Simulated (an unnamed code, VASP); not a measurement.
# One calculation of MoSeO, two programs

File POSCAR:

```
MoSeO
1.0
    3.0577182490     -0.0229328869      0.0000000000
   -1.5487195871      2.6595281247      0.0000000000
    0.0000000000      0.0000000000     30.1549739584
Mo O Se
1 1 1
Direct
    0.3342147978      0.6666985725      0.3056674968
    0.6658990185      0.3333385597      0.3422243465
    0.6665528504      0.3332962011      0.2474828314
```

Contents of INCAR.step1:

```
PREC = Accurate ; ENCUT = 520
EDIFF = 1E-5 ; ISMEAR = 0
SIGMA = 0.01 ; LREAL = F
LASPH = T ; NELM = 80
ALGO = Normal ; ISIF = 2
LWAVE = T ; LCHARG = F
LDIPOL = T ; IDIPOL = 3
DIPOL = 0.5 0.5 0.298 ; GGA = PE
NBANDS = 20 ; KPAR = 2
```

The input INCAR.step2:

```
PREC = Accurate ; ENCUT = 520
EDIFF = 1E-6 ; ISMEAR = 0
SIGMA = 0.01 ; LREAL = F
LASPH = T ; NELM = 80
ALGO = Normal ; ISIF = 2
LWAVE = F ; LCHARG = F
LDIPOL = T ; IDIPOL = 3
DIPOL = 0.5 0.5 0.298 ; GGA = PE
LHFCALC = T ; HFSCREEN = 0.2079
PRECFOCK = Normal ; ISTART = 1
NBANDS = 20 ; KPAR = 2
```

Contents of KPOINTS:

```
regular mesh
0
Gamma
  6 6 1
```

Input for the unnamed code:

```yaml
crystal:
  lattice:
    - [3.057718249, -0.0229328869, 0.0]
    - [-1.5487195871, 2.6595281247, 0.0]
    - [0.0, 0.0, 30.1549739584]
  atoms:
    - { symbol: Mo, position: [0.3342147978, 0.6666985725, 0.3056674968] }
    - { symbol: O, position: [0.6658990185, 0.3333385597, 0.3422243465] }
    - { symbol: Se, position: [0.6665528504, 0.3332962011, 0.2474828314] }
  periodic: [true, true, false]
kpoints:
  mp_grid: { grid: [6, 6, 1] }
  band_path:
    path:
      - [0.0, 0.0, 0.0]
      - [0.5, 0.0, 0.0]
      - [0.3333333333, 0.3333333333, 0.0]
      - [0.333333, 0.335937, 0.0]
    npoints: 1
hamiltonian:
  xc: hse06
scf:
  occupations: { method: fixed }
  n_extra_bands: 4
output:
  forces: true
  stress: true
  eigenvalues: true
```

Change from the starting cell: shear_xy strain -1.5%.

Alike in both runs: task single point; functional HSE06; k mesh 6 × 6 × 1; no spin polarisation.

```csv
,VASP,unnamed code
version,VASP 6.6.1,unnamed code
potentials or method,"VASP PAW PBE potentials, release 64 (Mo_sv, O, Se)","plane waves, PAW"
plane-wave cutoff (eV),520,420
occupations,"gaussian, width 0.01 eV",fixed
valence electrons in the cell,26,36
```

The unnamed code gave:

| Item | Value |
| --- | --- |
| gap on the k mesh at the Fermi level (eV) | 1.32 |
| rms of the force components (eV/Å) | 0.176 |

Problem. Estimate VASP's values.

Solution. gap on the k mesh at the Fermi level (eV): 1.31; rms of the force components (eV/Å): 0.159.

Atom by atom the forces differ by 0.027 eV/Å (rms over components). VASP's potentials hold 26 valence electrons a cell and the unnamed code's 36, so a difference there can come from the potentials and not from the codes. The unnamed code's warnings: stress exchange threshold loose, stress scf threshold loose.

Run times:

|  | unnamed code | VASP |
| --- | --- | --- |
| wall time | 120 s | not given |
| run on | 4 threads | 2 cores (one MPI rank each) |
| processor | AMD EPYC 9R45 (Zen 5) | Intel Xeon Platinum 8375C (Ice Lake) |
| launch command | `dft run input.yaml --threads 4 --pin off --max-ram 5529MiB --backend cpu --events-out ev --progress --plain --runs-dir out` | `mpirun -np 2 vasp_std > vasp.out` |

Each run was timed once on a host shared with other jobs, which can slow it. A run may also have computed things that aren't shown. The unnamed code was a development build. These times show the scale of the cost.
